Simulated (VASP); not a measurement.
Wanted: the native input for a VASP 6.6.1 run.

```yaml
Task: single point
Functional: PBEsol
Potentials_or_basis: VASP PAW PBE potentials, release 64 (Ga_d, As)
Cutoff: 500 eV
k_mesh: 10 × 10 × 10
Occupations: gaussian, width 0.02 eV
Spin: no spin polarisation
Dipole_correction: no
Further_INCAR_settings: ALGO = Normal; EDIFF = 1e-06; NBANDS = 16
```

The structure of GaAs lies in POSCAR:

```
GaAs
1.0
   -0.0148812015      2.8162980277      2.8415542819
    2.8162980277     -0.0148812015      2.8415542819
    2.8014168261      2.8014168261      0.0000000000
Ga As
1 1
Direct
   -0.0007480575     -0.0007480575      0.0007480575
    0.2507480575      0.2507480575      0.2492519425
```

This cell differs from its parent crystal: strained cell.

These files were run (other wordings do the same):

INCAR

```
SYSTEM = GaAs
PREC = Accurate ; ENCUT = 500
EDIFF = 1E-6 ; ISMEAR = 0
SIGMA = 0.02 ; LREAL = .False.
LASPH = .True. ; NELM = 120
ALGO = Normal ; ISIF = 2
LWAVE = .False. ; LCHARG = .False.
GGA = PS ; NBANDS = 16
GGA_COMPAT = .False.
```

KPOINTS

```
Automatic mesh
0
Gamma
  10 10 10
  0 0 0
```

Potentials or basis: VASP PAW PBE potentials, release 64 (Ga_d, As).

Run with:

```console
$ cat potpaw_PBE.64/Ga_d/POTCAR potpaw_PBE.64/As/POTCAR > POTCAR
$ mpirun -np 1 vasp_std > vasp.out
```

It gave:

```
Pressure               : 0.5 GPa
Band gap on the k mesh : 0.41 eV
```

Caveat: the cell differs from its parent crystal (strained cell); semilocal functionals underestimate gaps, and a narrow one can read as zero; the PAW data sets were made with another functional, which shifts forces and pressure a little.

Wall time 2.7 min on 1 thread of Intel Xeon 8259CL, with other jobs on the host, peak memory 0.26 GiB.
